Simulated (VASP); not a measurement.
The system is RbCl.

```
CELL_PARAMETERS angstrom
0.00000 3.31708 3.31708
3.31708 0.00000 3.31708
3.31708 3.31708 0.00000
ATOMIC_POSITIONS crystal
Rb 0.00000 0.00000 0.00000
Cl 0.50000 0.50000 0.50000
```

This cell differs from its parent crystal: volume scaled by 1.04.

Base run:

- Program: VASP 6.6.1
- Functional: PBEsol
- Potentials or basis: VASP PAW PBE potentials, release 64 (Rb_sv, Cl)
- Cutoff: 500 eV
- k mesh: 7 × 7 × 7
- Occupations: fermi-dirac, width 0.05 eV
- Spin: no spin polarisation

Its results: band gap on the k mesh 4.78 eV, direct; pressure -0.6 GPa.

Problem. The run is repeated on the same cell with these changes: dispersion from none to D3(BJ). What comes out?

Solution. Band gap on the k mesh 4.78 eV, direct; pressure -1.5 GPa.

Dispersion adds attraction, which lowers the pressure at fixed volume and, as a term added to the energy, leaves the levels alone.

Caveats: the PAW data sets were made with another functional, which shifts forces and pressure a little.

A k mesh can miss the band edges.

Wall times with 2 atoms in the input: PBEsol single point, 14 s on one MPI rank of AMD EPYC 9R45 (Zen 5); PBEsol+D3(BJ) single point, 57 s on one MPI rank of AMD EPYC 7R13. Launch command: `mpirun -np 1 vasp_std > vasp.out`. Each time covers all that its run computed. The hosts were shared with other jobs, which can slow a run.
